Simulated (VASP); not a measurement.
SiF5:

```
Si F
1.0
     4.14320    0.00000    0.00000
    -2.07160    3.58812    0.00000
     0.00000    0.00000    5.52517
Si F
1 5
Direct
  0.00000 0.00000 0.50000
  0.33333 0.66667 0.79487
  0.66667 0.33333 0.79487
  0.66667 0.33333 0.20513
  0.33333 0.66667 0.20513
  0.00000 0.00000 0.00000
```

The cell was generated, and may not be a known phase.

```yaml
Program: VASP 6.6.1
Task: relaxation of cell and atoms
Functional: PBE
Potentials_or_basis: VASP PAW PBE potentials, release 64 (Si, F)
Cutoff: 600 eV
k_mesh: 5 × 5 × 3
Occupations: gaussian, width 0.2 eV
Spin: no spin polarisation
```

At the start: pressure -8.5 GPa; volume 13.69 Å³/atom.

Q: How do energy, volume and symmetry change on relaxing?

A: Over 13 steps the energy falls by 735.8 meV/atom and the volume is 9.57 Å³/atom (-30.1 %); space group P6/mmm (No. 191, to 0.1 Å) before and after.

Step by step:
| step | energy change (eV) | largest force (eV/Å) | pressure (GPa) | volume (Å³) |
| --- | --- | --- | --- | --- |
| 1 | 0.0000 | 1.4625 | -8.51 | 82.14 |
| 2 | -0.9689 | 1.4311 | -7.69 | 73.75 |
| 3 | -3.7485 | 0.3337 | 5.91 | 51.51 |
| 4 | -2.9964 | 3.5776 | 35.55 | 45.98 |
| 5 | -3.7634 | 0.2264 | 7.58 | 50.98 |
| 6 | -3.1178 | 4.7303 | 30.48 | 49.99 |
| 7 | -3.9618 | 1.0262 | 10.95 | 50.71 |
| 8 | -4.3575 | 0.2091 | 2.26 | 55.11 |
| 9 | -4.3949 | 0.2727 | -2.17 | 59.03 |
| 10 | -4.4109 | 0.1246 | -1.22 | 57.75 |
| 11 | -4.4113 | 0.0990 | -1.01 | 57.53 |
| 12 | -4.4112 | 0.0776 | 0.66 | 57.32 |
| 13 | -4.4148 | 0.0124 | -0.20 | 57.43 |

Final structure:
```
Si F
1.0
     4.14036    0.00000    0.00000
    -2.07018    3.58566    0.00000
     0.00000    0.00000    3.86816
Si F
1 5
Direct
  0.00000 0.00000 0.50000
  0.33333 0.66667 0.75021
  0.66667 0.33333 0.75021
  0.66667 0.33333 0.24979
  0.33333 0.66667 0.24979
  0.00000 0.00000 0.00000
```

Caveat: the k points lie up to 0.54 Å⁻¹ apart in the final cell, too coarse for converged energies and pressures of a metal; the volume moved by over 15 % at a fixed basis, so the end points are rough; an odd number of electrons without spin polarisation forces a metal; a magnetic or distorted state may lie lower.

The PBE cell relaxation behind this (6 atoms in its input) took 4.5 min of wall time on one MPI rank of Intel Xeon 8481C. Launch command: `mpirun -np 1 vasp_std > vasp.out`. The host was shared, so the time is rough.
